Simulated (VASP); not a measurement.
A run of VASP 6.6.1 is set up as follows.

Contents of INCAR:

```
SYSTEM = Si
PREC = Accurate ; ENCUT = 520
EDIFF = 1E-6 ; ISMEAR = 0
SIGMA = 0.03 ; LREAL = .False.
LASPH = .True. ; NELM = 80
ALGO = Normal ; ISIF = 2
LWAVE = .False. ; LCHARG = .False.
NBANDS = 16
```

File KPOINTS:

```
Automatic mesh
0
Gamma
  12 12 6
  0 0 0
```

POSCAR

```
Si
1.0
    3.7522730523      0.0000000000      0.0000000000
   -1.8761365262      3.2495637852      0.0000000000
    0.0000000000      0.0000000000      6.4554105591
Si
4
Direct
    0.3333333333      0.6666666667      0.0773474439
    0.6666666667      0.3333333333      0.5773474439
    0.3333333333      0.6666666667      0.4226525561
    0.6666666667      0.3333333333      0.9226525561
```

Potentials or basis: VASP PAW LDA potentials, release 64 (Si).

The run is started by

```bash
$ cat potpaw_LDA.64/Si/POTCAR > POTCAR
$ mpirun -np 1 vasp_std > vasp.out
```

Question: Estimate the pressure.

Answer: -0.2 GPa.

Question: What does it give for the band gap on the k mesh?

Answer: Zero (bands 8 and 9 overlap by 0.55 eV).

Question: Predict the largest force.

Answer: 2.319 eV/Å.

Forces in eV/Å, atoms in the order of the input:
```
Si   0.000  0.000 -2.319
Si   0.000  0.000 -2.319
Si   0.000  0.000  2.319
Si   0.000  0.000  2.319
```

Caveat: semilocal functionals underestimate gaps, and a narrow one can read as zero; forces of over 1 eV/Å act on the atoms, so gaps and moduli don't describe the material at rest.

Time and hardware: the LDA single point behind this (4 atoms in its input) took 37 s on one MPI rank of AMD EPYC 9R45 (Zen 5). The host was shared with other jobs, which can slow a run.
